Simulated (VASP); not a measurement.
# Bi in VASP: single point with LDA

Aim: the single point of Bi with LDA.

All numbers are computed with VASP 6.6.1; they aren't measurements. Logs are shortened: lines on timing, memory, paths and dates and some standing lists are left out, and cuts for length are marked.

### 1 The cell of the first run

The cell holds a single atom in a box, 1 atom: a = 14.000 Å, b = 14.400 Å, c = 14.800 Å, α = 90.00°, β = 90.00°, γ = 90.00°.

### 2 Single point, LDA, collinear spin

Input file INCAR:

```
SYSTEM = Bi
PREC = Accurate ; ENCUT = 400
EDIFF = 1E-6 ; ISMEAR = -1
SIGMA = 0.01 ; LREAL = .False.
LASPH = .True. ; NELM = 200
ALGO = Normal ; ISIF = 2
LWAVE = .False. ; LCHARG = .False.
ISPIN = 2 ; MAGMOM = 5
LORBIT = 11 ; GGA = CA
ISYM = 0 ; NBANDS = 18
GGA_COMPAT = .False.
```

Input file KPOINTS:

```
regular mesh
0
Gamma
  1 1 1
  0 0 0
```

Input file POSCAR:

```
Bi
1.0
   14.0000000000      0.0000000000      0.0000000000
    0.0000000000     14.4000000000      0.0000000000
    0.0000000000      0.0000000000     14.8000000000
Bi
1
Direct
    0.5000000000      0.5000000000      0.5000000000
```

Potentials or basis: VASP PAW LDA potentials, release 64 (Bi_d).

Command:

```bash
> cat potpaw_LDA.64/Bi_d/POTCAR > POTCAR
> mpirun -np 1 vasp_gam > vasp.out
```

OUTCAR:

```text
SYSTEM = Bi
   PREC = Accurate
   ENCUT = 400
   EDIFF = 1E-6
   ISMEAR = -1
   LREAL = .False.
   LASPH = .True.
   NELM = 200
   ISIF = 2
   ISPIN = 2
   LORBIT = 11
   GGA = CA
   ISYM = 0

 ion  position               nearest neighbor table
   1  0.500  0.500  0.500-

IMPORTANT INFORMATION: All symmetrisations will be switched off!
NOSYMM: (Re-)initialisation of all symmetry stuff for point group C_1.

----------------------------------------------------------------------------------------

                                     Primitive cell

  volume of cell :    2983.6800

  direct lattice vectors                    reciprocal lattice vectors
    14.000000000  0.000000000  0.000000000     0.071428571  0.000000000  0.000000000
     0.000000000 14.400000000  0.000000000     0.000000000  0.069444444  0.000000000
     0.000000000  0.000000000 14.800000000     0.000000000  0.000000000  0.067567568

  length of vectors
    14.000000000 14.400000000 14.800000000     0.071428571  0.069444444  0.067567568

  position of ions in fractional coordinates (direct lattice)
     0.500000000  0.500000000  0.500000000

  ion indices of the primitive-cell ions
   primitive index   ion index
                 1           1

----------------------------------------------------------------------------------------

 KPOINTS: regular mesh

Automatic generation of k-mesh.
 Grid dimensions read from file:
 generate k-points for:    1    1    1

 Generating k-lattice:

  Cartesian coordinates                     Fractional coordinates (reciprocal lattice)
     0.071428571  0.000000000  0.000000000     1.000000000  0.000000000  0.000000000
     0.000000000  0.069444444  0.000000000     0.000000000  1.000000000  0.000000000
     0.000000000  0.000000000  0.067567568     0.000000000  0.000000000  1.000000000

  Length of vectors
     0.071428571  0.069444444  0.067567568

  Shift w.r.t. Gamma in fractional coordinates (k-lattice)
     0.000000000  0.000000000  0.000000000

 Subroutine IBZKPT returns following result:
 ===========================================

 Found      1 irreducible k-points:

 Following reciprocal coordinates:
            Coordinates               Weight
  0.000000  0.000000  0.000000      1.000000
   k-points           NKPTS =      1   k-points in BZ     NKDIM =      1   number of bands    NBANDS=     18
   number of dos      NEDOS =    301   number of ions     NIONS =      1
   total plane-waves  NPLWV = 903168
   dimension x,y,z NGX =    96 NGY =   96 NGZ =   98
   dimension x,y,z NGXF=   192 NGYF=  192 NGZF=  196
   ions per type =               1
   NGX,Y,Z   is equivalent  to a cutoff of  11.40, 11.08, 11.01 a.u.
   NGXF,Y,Z  is equivalent  to a cutoff of  22.80, 22.17, 22.02 a.u.
 SYSTEM =  Bi
   PREC   = accura    normal or accurate (medium, high low for compatibility)
   ISTART =      0    job   : 0-new  1-cont  2-samecut
   ICHARG =      2    charge: 1-file 2-atom 10-const
   ISPIN  =      2    spin polarized calculation?
   LNONCOLLINEAR =      F non collinear calculations
   LSORBIT =      F    spin-orbit coupling
   LASPH  =      T    aspherical Exc in radial PAW
   ENCUT  =  400.0 eV  29.40 Ry    5.42 a.u.  22.83 23.48 24.14*2*pi/ulx,y,z
   NELM   =    200;   NELMIN=  2; NELMDL= -5     # of ELM steps
   EDIFF  = 0.1E-05   stopping-criterion for ELM
   LREAL  =      F    real-space projection
   EDIFFG = 0.1E-04   stopping-criterion for IOM
   NSW    =      0    number of steps for IOM
   IBRION =     -1    ionic relax: 0-MD 1-quasi-New 2-CG
   NFREE  =      0    steps in history (QN), initial steepest desc. (CG)
   ISIF   =      2    stress and relaxation
   ISYM   =      0    0-nonsym 1-usesym 2-fastsym
   POTIM  = 0.5000    time-step for ionic-motion
   TEBEG  =    0.0;   TEEND  =   0.0 temperature during run
   PSTRESS=    0.0 pullay stress
   NELECT =      15.0000    total number of electrons
   NUPDOWN=      -1.0000    fix difference up-down
   EMIN   =  10.00;   EMAX   =-10.00  energy-range for DOS
   EFERMI =   0.00;   METHOD = LEGACY
   ISMEAR =    -1;   SIGMA  =   0.01  broadening in eV -4-tet -1-fermi 0-gaus
   EFERMI_NEDOS =   21; number of points for ismear=-14 and -15
   IALGO  =     38    algorithm
   IMIX   =      4    mixing-type and parameters
     AMIX     =   0.40;   BMIX     =  1.00
     AMIX_MAG =   1.60;   BMIX_MAG =  1.00
  volume/ion in A,a.u.               =    2983.68     20134.87
  Fermi-wavevector in a.u.,A,eV,Ry     =   0.280449  0.529973  1.070124  0.078652
  Thomas-Fermi vector in A             =   1.129227
   LORBIT       =     11    0 simple, 1 ext, 2 COOP (PROOUT), +10 PAW based schemes
   GGA     = CA    functional components
   LHFCALC =     F    Hartree Fock is set to
   AEXX    =    0.0000 exact exchange contribution
   IVDW    =     0    specifies the selected vdW correction
   LEPSILON=     F    determine dielectric tensor
   LRPA    =     F    only Hartree local field effects (RPA)
 spin polarized calculation
  energy-cutoff  :      400.00
  volume of cell :     2983.68
 maximum number of plane-waves:     27122
 NGX is ok and might be reduce to    90

 number of electron      15.0000002 magnetization       3.0000194

 Free energy of the ion-electron system (eV)
  ---------------------------------------------------
  ext. energy  EPLUGINS =         0.00000000
  ---------------------------------------------------
  free energy    TOTEN  =        -1.02640439 eV

  energy without entropy =       -1.02640439  energy(sigma->0) =       -1.02640439

 E-fermi :  -4.8657     XC(G=0):  -0.3974

 val. band max:       -5.1165140725   @ k =   0.0000   0.0000   0.0000
 cond. band min:      -3.6775861291   @ k =   0.0000   0.0000   0.0000
 fundamental gap:      1.4389279435
 Fermi energy:        -4.8657417666

 spin component 1

 k-point     1 :       0.0000    0.0000    0.0000
  band No.  band energies     occupation
      1     -27.0660      1.00000
      2     -27.0660      1.00000
      3     -27.0660      1.00000
      4     -27.0660      1.00000
      5     -27.0660      1.00000
      6     -14.9557      1.00000
[... 10 lines left out ...]
     17       0.8939      0.00000
     18       0.9079      0.00000
 Fermi energy:        -4.8657417666

 spin component 2

 k-point     1 :       0.0000    0.0000    0.0000
  band No.  band energies     occupation
      1     -26.7602      1.00000
      2     -26.7602      1.00000
      3     -26.7602      1.00000
      4     -26.7602      1.00000
      5     -26.7602      1.00000
      6     -13.7019      1.00000
[... 10 lines left out ...]
     17       1.1375      0.00000
     18       1.1621      0.00000

------------------------ aborting loop because EDIFF is reached ----------------------------------------

  FORCE on cell =-STRESS in cart. coord.  units (eV):
  Direction    XX          YY          ZZ          XY          YZ          ZX
  --------------------------------------------------------------------------------------
  -------------------------------------------------------------------------------------
  Total       -0.0264265     -0.0229524     -0.0236547      0.0000048      0.0000004     -0.0000000
  in kB       -0.0141905     -0.0123250     -0.0127021      0.0000026      0.0000002     -0.0000000
  external PRESSURE =      -0.0130725 kB  Pullay stress =       0.0000000 kB

 VOLUME and BASIS-vectors are now :
 -----------------------------------------------------------------------------
  energy-cutoff  :      400.00
  volume of cell :     2983.68
      direct lattice vectors                 reciprocal lattice vectors
    14.000000000  0.000000000  0.000000000     0.071428571  0.000000000  0.000000000
     0.000000000 14.400000000  0.000000000     0.000000000  0.069444444  0.000000000
     0.000000000  0.000000000 14.800000000     0.000000000  0.000000000  0.067567568

 POSITION                                       TOTAL-FORCE (eV/Angst)
 -----------------------------------------------------------------------------------
      7.00000      7.20000      7.40000         0.000000     -0.000000     -0.000000
 -----------------------------------------------------------------------------------
    total drift:                                0.000000     -0.000000     -0.000000

  FREE ENERGIE OF THE ION-ELECTRON SYSTEM (eV)
  ---------------------------------------------------
  free  energy   TOTEN  =        -1.0264043903 eV

  energy  without entropy=       -1.0264043903  energy(sigma->0) =       -1.02640439

 total charge

# of ion       s       p       d       tot
------------------------------------------
    1        1.537   1.282   9.880  12.698

 magnetization (x)

# of ion       s       p       d       tot
------------------------------------------
    1        0.003   1.282  -0.001   1.284
```

Wall time 3.4 min (1 thread of Intel Xeon 8481C, shared host); peak memory 1.1 GiB.

Results:

```yaml
Free_energy: -1.0264 eV
Pressure: 0.0 GPa
Band_gap_on_the_k_mesh: 1.44 eV
Net_moment: 3.00 μB per cell
Site_moments: Bi +1.28 μB
Valence_electrons_inside_the_program's_atomic_spheres: Bi 12.70
```

Caveat: spin-orbit coupling is left out, which moves the levels of the heavy elements.
